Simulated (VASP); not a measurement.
# KSi3I (P4mm) in VASP: a series of runs

The runs below take KSi3I through single point, relaxation of cell and atoms, with PBE.

Everything below comes from runs of VASP 6.6.1. Logs are shortened: lines on timing, memory, paths and dates and some standing lists are left out, and cuts for length are marked.

## (1) The cell of the first run

Symmetry: P4mm, No. 99, tetragonal system. Conventional cell: a = 3.799 Å, b = 3.799 Å, c = 9.021 Å, α = 90.00°, β = 90.00°, γ = 90.00°. K (site symmetry 4mm) has 4 I at 3.44 Å and 8 Si at 3.57 to 4.45 Å and 4 K at 3.80 Å within 4.5 Å. Si (site symmetry 2mm) has 6 Si at 2.53 to 2.69 Å and 2 I at 3.43 Å within 3.5 Å. Within 3.3 Å of Si (site symmetry 4mm) lie 4 Si at 2.53 Å. I (site symmetry 4mm) has 6 Si at 3.43 to 4.52 Å and 4 K at 3.44 Å and 4 I at 3.80 Å within 4.6 Å.

The cell was generated, and may not be a known phase.

## (2) Single point, PBE

INCAR reads:

```
SYSTEM = KSi3I
PREC = Accurate ; ENCUT = 520
EDIFF = 1E-6 ; ISMEAR = 0
SIGMA = 0.1 ; LREAL = .False.
LASPH = .True. ; NELM = 100
ALGO = Normal ; ISIF = 2
LWAVE = .False. ; LCHARG = .False.
GGA = PE ; NBANDS = 22
```

KPOINTS reads:

```
Automatic mesh
0
Gamma
  10 10 6
  0 0 0
```

POSCAR reads:

```
KSi3I
1.0
    3.7986881448      0.0000000000      0.0000000000
    0.0000000000      3.7986881448      0.0000000000
    0.0000000000      0.0000000000      9.0210200564
K Si I
1 3 1
Direct
    0.5000000000      0.5000000000      0.7427808011
    0.5000000000      0.0000000000      0.2972903036
    0.0000000000      0.5000000000      0.2972903036
    0.0000000000      0.0000000000      0.4819096605
    0.0000000000      0.0000000000      0.9811288911
```

Potentials or basis: VASP PAW PBE potentials, release 64 (K_sv, Si, I).

Started as:

```console
$ cat potpaw_PBE.64/K_sv/POTCAR potpaw_PBE.64/Si/POTCAR potpaw_PBE.64/I/POTCAR > POTCAR
$ mpirun -np 1 vasp_std > vasp.out
```

OUTCAR:

```text
SYSTEM = KSi3I
   PREC = Accurate
   ENCUT = 520
   EDIFF = 1E-6
   ISMEAR = 0
   LREAL = .False.
   LASPH = .True.
   NELM = 100
   ISIF = 2
   GGA = PE

 ion  position               nearest neighbor table
   1  0.500  0.500  0.743-   5 3.44   5 3.44   5 3.44   5 3.44
   2  0.500  0.000  0.297-   4 2.53   4 2.53   3 2.69   3 2.69   3 2.69   3 2.69
   3  0.000  0.500  0.297-   4 2.53   4 2.53   2 2.69   2 2.69   2 2.69   2 2.69
   4  0.000  0.000  0.482-   2 2.53   3 2.53   3 2.53   2 2.53
   5  0.000  0.000  0.981-   1 3.44   1 3.44   1 3.44   1 3.44

  LATTYP: Found a simple tetragonal cell.
 ALAT       =     3.7986881448
 C/A-ratio  =     2.3747724774

  Lattice vectors:

 A1 = (   3.7986881448,   0.0000000000,   0.0000000000)
 A2 = (   0.0000000000,   3.7986881448,   0.0000000000)
 A3 = (   0.0000000000,   0.0000000000,   9.0210200564)

Analysis of symmetry for initial positions (statically):
=====================================================================
 Subroutine PRICEL returns:
 Original cell was already a primitive cell.

 Routine SETGRP: Setting up the symmetry group for a
 simple tetragonal supercell.

 Subroutine GETGRP returns: Found  8 space group operations
 (whereof  8 operations were pure point group operations)
 out of a pool of 16 trial point group operations.

The static configuration has the point symmetry C_4v.

Analysis of symmetry for dynamics (positions and initial velocities):
=====================================================================
 Subroutine PRICEL returns:
 Original cell was already a primitive cell.

 Routine SETGRP: Setting up the symmetry group for a
 simple tetragonal supercell.

 Subroutine GETGRP returns: Found  8 space group operations
 (whereof  8 operations were pure point group operations)
 out of a pool of 16 trial point group operations.

The dynamic configuration has the point symmetry C_4v.

 Subroutine INISYM returns: Found  8 space group operations
 (whereof  8 operations are pure point group operations),
 and found     1 'primitive' translations

----------------------------------------------------------------------------------------

                                     Primitive cell

  volume of cell :     130.1736

  direct lattice vectors                    reciprocal lattice vectors
     3.798688145  0.000000000  0.000000000     0.263248775  0.000000000  0.000000000
     0.000000000  3.798688145  0.000000000     0.000000000  0.263248775  0.000000000
     0.000000000  0.000000000  9.021020056     0.000000000  0.000000000  0.110852209

  length of vectors
     3.798688145  3.798688145  9.021020056     0.263248775  0.263248775  0.110852209

  position of ions in fractional coordinates (direct lattice)
     0.500000000  0.500000000  0.742780801
     0.500000000  0.000000000  0.297290304
     0.000000000  0.500000000  0.297290304
     0.000000000  0.000000000  0.481909661
     0.000000000  0.000000000  0.981128891

  ion indices of the primitive-cell ions
   primitive index   ion index
                 1           1
                 2           2
                 3           3
                 4           4
                 5           5

----------------------------------------------------------------------------------------

 KPOINTS: Automatic mesh

Automatic generation of k-mesh.
 Grid dimensions read from file:
 generate k-points for:   10   10    6

 Generating k-lattice:

  Cartesian coordinates                     Fractional coordinates (reciprocal lattice)
     0.026324877  0.000000000  0.000000000     0.100000000  0.000000000  0.000000000
     0.000000000  0.026324877  0.000000000     0.000000000  0.100000000  0.000000000
     0.000000000  0.000000000  0.018475368     0.000000000  0.000000000  0.166666667

  Length of vectors
     0.026324877  0.026324877  0.018475368

  Shift w.r.t. Gamma in fractional coordinates (k-lattice)
     0.000000000  0.000000000  0.000000000

 Subroutine IBZKPT returns following result:
 ===========================================

 Found     84 irreducible k-points:

 Following reciprocal coordinates:
            Coordinates               Weight
  0.000000  0.000000  0.000000      1.000000
  0.100000  0.000000  0.000000      4.000000
  0.200000  0.000000  0.000000      4.000000
  0.300000  0.000000  0.000000      4.000000
  0.400000  0.000000  0.000000      4.000000
  0.500000  0.000000  0.000000      2.000000
[... 16 lines left out ...]
  0.100000  0.000000  0.166667      8.000000
  0.200000  0.000000  0.166667      8.000000
 [... further k-points ...]
   k-points           NKPTS =     84   k-points in BZ     NKDIM =     84   number of bands    NBANDS=     22
   number of dos      NEDOS =    301   number of ions     NIONS =      5
   total plane-waves  NPLWV =  54880
   dimension x,y,z NGX =    28 NGY =   28 NGZ =   70
   dimension x,y,z NGXF=    56 NGYF=   56 NGZF=  140
   ions per type =               1   3   1
   NGX,Y,Z   is equivalent  to a cutoff of  12.25, 12.25, 12.90 a.u.
   NGXF,Y,Z  is equivalent  to a cutoff of  24.51, 24.51, 25.80 a.u.
 SYSTEM =  KSi3I
   PREC   = accura    normal or accurate (medium, high low for compatibility)
   ISTART =      0    job   : 0-new  1-cont  2-samecut
   ICHARG =      2    charge: 1-file 2-atom 10-const
   ISPIN  =      1    spin polarized calculation?
   LNONCOLLINEAR =      F non collinear calculations
   LSORBIT =      F    spin-orbit coupling
   LASPH  =      T    aspherical Exc in radial PAW
   ENCUT  =  520.0 eV  38.22 Ry    6.18 a.u.   7.06  7.06 16.77*2*pi/ulx,y,z
   NELM   =    100;   NELMIN=  2; NELMDL= -5     # of ELM steps
   EDIFF  = 0.1E-05   stopping-criterion for ELM
   LREAL  =      F    real-space projection
   EDIFFG = 0.1E-04   stopping-criterion for IOM
   NSW    =      0    number of steps for IOM
   IBRION =     -1    ionic relax: 0-MD 1-quasi-New 2-CG
   NFREE  =      0    steps in history (QN), initial steepest desc. (CG)
   ISIF   =      2    stress and relaxation
   ISYM   =      2    0-nonsym 1-usesym 2-fastsym
   POTIM  = 0.5000    time-step for ionic-motion
   TEBEG  =    0.0;   TEEND  =   0.0 temperature during run
   PSTRESS=    0.0 pullay stress
   NELECT =      28.0000    total number of electrons
   NUPDOWN=      -1.0000    fix difference up-down
   EMIN   =  10.00;   EMAX   =-10.00  energy-range for DOS
   EFERMI =   0.00;   METHOD = LEGACY
   ISMEAR =     0;   SIGMA  =   0.10  broadening in eV -4-tet -1-fermi 0-gaus
   EFERMI_NEDOS =   21; number of points for ismear=-14 and -15
   IALGO  =     38    algorithm
   IMIX   =      4    mixing-type and parameters
     AMIX     =   0.40;   BMIX     =  1.00
     AMIX_MAG =   1.60;   BMIX_MAG =  1.00
  volume/ion in A,a.u.               =      26.03       175.69
  Fermi-wavevector in a.u.,A,eV,Ry     =   0.980889  1.853611 13.090753  0.962143
  Thomas-Fermi vector in A             =   2.111854
   LORBIT       =      0    0 simple, 1 ext, 2 COOP (PROOUT), +10 PAW based schemes
   GGA     = PE    functional components
   LHFCALC =     F    Hartree Fock is set to
   AEXX    =    0.0000 exact exchange contribution
   IVDW    =     0    specifies the selected vdW correction
   LEPSILON=     F    determine dielectric tensor
   LRPA    =     F    only Hartree local field effects (RPA)
 non-spin polarized calculation
 Gauss-broadening in eV      SIGMA  =   0.10
  energy-cutoff  :      520.00
  volume of cell :      130.17
 maximum number of plane-waves:      3540
   NGX = 15   NGY = 15   NGZ = 33

 number of electron      28.0000004 magnetization

 Free energy of the ion-electron system (eV)
  ---------------------------------------------------
  ext. energy  EPLUGINS =         0.00000000
  ---------------------------------------------------
  free energy    TOTEN  =       -18.39017175 eV

  energy without entropy =      -18.38140179  energy(sigma->0) =      -18.38578677

 E-fermi :   4.1968     XC(G=0):  -8.9029

 val. band max:        4.1925011813   @ k =   0.4000   0.2000   0.0000
 cond. band min:       4.2130603457   @ k =   0.4000   0.0000   0.3333
 fundamental gap:      0.0205591644
 Fermi energy:         4.1967984675

 k-point     1 :       0.0000    0.0000    0.0000
  band No.  band energies     occupation
      1     -26.2044      2.00000
      2      -9.8082      2.00000
      3      -9.6182      2.00000
      4      -9.6182      2.00000
      5      -8.4013      2.00000
      6      -7.4319      2.00000
[... 14 lines left out ...]
     21       9.5978      0.00000
     22      10.9900      0.00000

 k-point     2 :       0.1000    0.0000    0.0000
  band No.  band energies     occupation
      1     -26.2023      2.00000
      2      -9.7981      2.00000
      3      -9.6518      2.00000
      4      -9.6154      2.00000
      5      -8.3467      2.00000
      6      -7.3582      2.00000
[... 14 lines left out ...]
     21       9.6773      0.00000
     22       9.8291      0.00000

 k-point     3 :       0.2000    0.0000    0.0000
  band No.  band energies     occupation
      1     -26.1969      2.00000
      2      -9.7901      2.00000
      3      -9.7169      2.00000
      4      -9.6082      2.00000
      5      -8.2051      2.00000
      6      -7.1317      2.00000
[... 14 lines left out ...]
     21       8.8977      0.00000
     22       9.5507      0.00000

 k-point     4 :       0.3000    0.0000    0.0000
  band No.  band energies     occupation
      1     -26.1902      2.00000
      2      -9.8648      2.00000
      3      -9.7065      2.00000
      4      -9.5992      2.00000
      5      -8.0316      2.00000
      6      -6.7454      2.00000
[... 14 lines left out ...]
     21       9.2654      0.00000
     22       9.5960      0.00000

 k-point     5 :       0.4000    0.0000    0.0000
  band No.  band energies     occupation
      1     -26.1848      2.00000
      2      -9.9414      2.00000
      3      -9.6784      2.00000
      4      -9.5918      2.00000
      5      -7.8911      2.00000
      6      -6.2344      2.00000
[... 14 lines left out ...]
     21       9.3762      0.00000
     22      10.7734      0.00000

 k-point     6 :       0.5000    0.0000    0.0000
  band No.  band energies     occupation
      1     -26.1827      2.00000
      2      -9.9706      2.00000
      3      -9.6671      2.00000
      4      -9.5890      2.00000
      5      -7.8371      2.00000
      6      -5.8911      2.00000
[... 14 lines left out ...]
     21       9.2827      0.00000
     22      11.0280      0.00000

 k-point     7 :       0.1000    0.1000    0.0000
  band No.  band energies     occupation
      1     -26.2003      2.00000
      2      -9.7882      2.00000
      3      -9.6547      2.00000
      4      -9.6417      2.00000
      5      -8.2950      2.00000
      6      -7.2826      2.00000
[... 324 lines left out ...]
      6      -4.4628      2.00000
[... 14 lines left out ...]
     21      10.3086      0.00000
     22      10.6011      0.00000

 k-point    21 :       0.5000    0.5000    0.0000
  band No.  band energies     occupation
      1     -26.1623      2.00000
      2      -9.8603      2.00000
      3      -9.8603      2.00000
      4      -9.6227      2.00000
      5      -7.4587      2.00000
      6      -3.9723      2.00000
[... 14 lines left out ...]
     21      10.6351      0.00000
     22      10.6351      0.00000

 k-point    22 :       0.0000    0.0000    0.1667
  band No.  band energies     occupation
      1     -26.2044      2.00000
      2      -9.8108      2.00000
      3      -9.6182      2.00000
      4      -9.6182      2.00000
      5      -8.3849      2.00000
      6      -7.4520      2.00000
[... 14 lines left out ...]
     21       9.4613      0.00000
     22      10.9189      0.00000

 k-point    23 :       0.1000    0.0000    0.1667
  band No.  band energies     occupation
      1     -26.2023      2.00000
      2      -9.8003      2.00000
      3      -9.6517      2.00000
      4      -9.6154      2.00000
      5      -8.3329      2.00000
      6      -7.3756      2.00000
[... 14 lines left out ...]
     21       9.6675      0.00000
     22       9.6701      0.00000

 k-point    24 :       0.2000    0.0000    0.1667
  band No.  band energies     occupation
      1     -26.1969      2.00000
      2      -9.7908      2.00000
      3      -9.7172      2.00000
      4      -9.6082      2.00000
      5      -8.1972      2.00000
      6      -7.1425      2.00000
[... 14 lines left out ...]
     21       8.9211      0.00000
     22       9.4879      0.00000

 [... further k-points ...]

------------------------ aborting loop because EDIFF is reached ----------------------------------------

  FORCE on cell =-STRESS in cart. coord.  units (eV):
  Direction    XX          YY          ZZ          XY          YZ          ZX
  --------------------------------------------------------------------------------------
  -------------------------------------------------------------------------------------
  Total        0.0038594      0.0038594      0.0040263      0.0000000     -0.0000000      0.0000000
  in kB        0.0475018      0.0475018      0.0495554      0.0000000     -0.0000000      0.0000000
  external PRESSURE =       0.0481863 kB  Pullay stress =       0.0000000 kB

 VOLUME and BASIS-vectors are now :
 -----------------------------------------------------------------------------
  energy-cutoff  :      520.00
  volume of cell :      130.17
      direct lattice vectors                 reciprocal lattice vectors
     3.798688145  0.000000000  0.000000000     0.263248775  0.000000000  0.000000000
     0.000000000  3.798688145  0.000000000     0.000000000  0.263248775  0.000000000
     0.000000000  0.000000000  9.021020056     0.000000000  0.000000000  0.110852209

 POSITION                                       TOTAL-FORCE (eV/Angst)
 -----------------------------------------------------------------------------------
      1.89934      1.89934      6.70064         0.000000     -0.000000     -0.004053
      1.89934      0.00000      2.68186         0.000000      0.000000      0.005626
      0.00000      1.89934      2.68186         0.000000      0.000000      0.005626
      0.00000      0.00000      4.34732         0.000000      0.000000     -0.014237
      0.00000      0.00000      8.85078         0.000000      0.000000      0.007038
 -----------------------------------------------------------------------------------
    total drift:                                0.000000      0.000000     -0.000292

  FREE ENERGIE OF THE ION-ELECTRON SYSTEM (eV)
  ---------------------------------------------------
  free  energy   TOTEN  =       -18.3901717451 eV

  energy  without entropy=      -18.3814017909  energy(sigma->0) =      -18.38578677
```

Wall time 1.9 min (1 thread of Intel Xeon Platinum 8559C (Emerald Rapids), shared host); peak memory 0.38 GiB.

What came out:

| Quantity | Value |
| --- | --- |
| Free energy | -18.3902 eV |
| Pressure | 0.0 GPa |
| Largest force | 0.014 eV/Å |
| Band gap on the k mesh | zero (bands 14 and 15 overlap by 1.66 eV) |

Forces on the atoms (eV/Å):
```
K    0.000  0.000 -0.004
Si   0.000  0.000  0.006
Si   0.000  0.000  0.006
Si   0.000  0.000 -0.014
I    0.000  0.000  0.007
```

Caveat: spin-orbit coupling is left out, which moves the levels of the heavy elements.

## (3) Relaxation of cell and atoms, PBE

This run uses another cell than the first one, of 26.96 Å³/atom.

INCAR reads:

```
PREC = Accurate
ENCUT = 600
EDIFF = 1E-7
ISMEAR = 0
SIGMA = 0.1
LREAL = False
LASPH = True
NELM = 100
ALGO = Normal
ISIF = 3
LWAVE = False
LCHARG = False
GGA = PE
IBRION = 2
NSW = 100
EDIFFG = -0.01
```

KPOINTS reads:

```
regular mesh
0
Gamma
  10 10 6
```

POSCAR reads:

```
KSi3I
1.0
    3.9866364872      0.0000000000      0.0000000000
    0.0000000000      3.9866364872      0.0000000000
    0.0000000000      0.0000000000      8.4805110478
K Si I
1 3 1
Direct
    0.5000000000      0.5000000000      0.7400675015
    0.5000000000      0.0000000000      0.3033846012
    0.0000000000      0.5000000000      0.3033846012
    0.0000000000      0.0000000000      0.4745804865
    0.0000000000      0.0000000000      0.9789827695
```

Potentials or basis: VASP PAW PBE potentials, release 64 (K_sv, Si, I).

Started as:

```console
$ cat potpaw_PBE.64/K_sv/POTCAR potpaw_PBE.64/Si/POTCAR potpaw_PBE.64/I/POTCAR > POTCAR
$ mpirun -np 1 vasp_std > vasp.out
```

Run time: 26 min. Hardware: 1 thread of Intel Xeon Platinum 8559C (Emerald Rapids), shared host; peak memory 0.49 GiB.

Results (log left out):

| Quantity | Value |
| --- | --- |
| Free energy | -18.3905 eV |
| Relaxed volume | 26.05 Å³/atom |
| Relaxed cell | a = 3.800 Å, b = 3.800 Å, c = 9.021 Å, α = 90.00°, β = 90.00°, γ = 90.00° |
| Space group after relaxing (to 0.1 Å) | P4mm (No. 99) |
| Energy gained by relaxing | 14.4 meV/atom |
| Ionic steps | 20 |
| Pressure after relaxing | 0.0 GPa |
| Largest force after relaxing | 0.007 eV/Å |
| Band gap on the k mesh | zero (bands 14 and 15 overlap by 1.65 eV) |

Forces in eV/Å, atoms in the order of the input:
```
K    0.000  0.000  0.007
Si   0.000  0.000 -0.003
Si   0.000  0.000 -0.003
Si   0.000  0.000  0.004
I    0.000  0.000 -0.004
```

The path:
```tsv
step	energy change (eV)	largest force (eV/Å)	pressure (GPa)	volume (Å³)
1	0.0000	0.4298	-0.10	134.78
2	-0.0219	0.2810	-0.27	134.45
3	-0.0457	0.1948	-0.61	133.47
4	-0.0561	0.0765	0.09	130.21
5	-0.0569	0.1486	0.44	128.72
6	-0.0613	0.1366	0.66	127.63
7	-0.0616	0.1224	0.75	127.31
8	-0.0679	0.0740	0.23	128.68
9	-0.0682	0.1293	0.10	129.06
10	-0.0691	0.1012	0.05	129.37
11	-0.0704	0.0361	-0.10	130.33
12	-0.0709	0.0338	0.00	130.11
13	-0.0710	0.0558	0.14	129.77
14	-0.0711	0.0440	0.10	129.86
15	-0.0714	0.0305	0.08	129.94
16	-0.0716	0.0176	0.01	130.16
17	-0.0717	0.0153	0.02	130.12
18	-0.0717	0.0136	0.00	130.19
19	-0.0717	0.0110	-0.03	130.32
20	-0.0718	0.0069	0.00	130.25
```

Final structure:
```
K Si I
1.0
     3.79976    0.00000    0.00000
     0.00000    3.79976    0.00000
     0.00000    0.00000    9.02149
K Si I
1 3 1
Direct
  0.50000 0.50000 0.74228
  0.50000 0.00000 0.29742
  0.00000 0.50000 0.29742
  0.00000 0.00000 0.48170
  0.00000 0.00000 0.98158
```

Levels at points of the mesh, in eV from the Fermi level:
```
           k point  band 11  band 12  band 13  band 14  band 15  band 16  band 17  band 18
(0.00, 0.00, 0.00)    -2.26    -1.41    -0.64    -0.64     1.20     2.61     2.69     2.69
(0.50, 0.00, 0.00)    -2.10    -1.37    -0.22    -0.07     0.70     1.16     2.44     2.84
(0.50, 0.50, 0.00)    -3.28    -3.28    -1.25    -1.16    -1.16     2.02     2.80     3.20
(0.00, 0.00, 0.50)    -2.26    -0.63    -0.63    -0.29     1.39     2.53     2.65     2.65
(0.50, 0.00, 0.50)    -1.96    -1.36    -0.25     0.24     0.69     1.45     1.86     2.63
(0.50, 0.50, 0.50)    -3.24    -3.14    -2.05    -1.24    -1.24     2.49     3.30     3.30
```

Caveat: spin-orbit coupling is left out, which moves the levels of the heavy elements.

The gap in the log of VASP goes by the Fermi energy; the results here count the filled bands.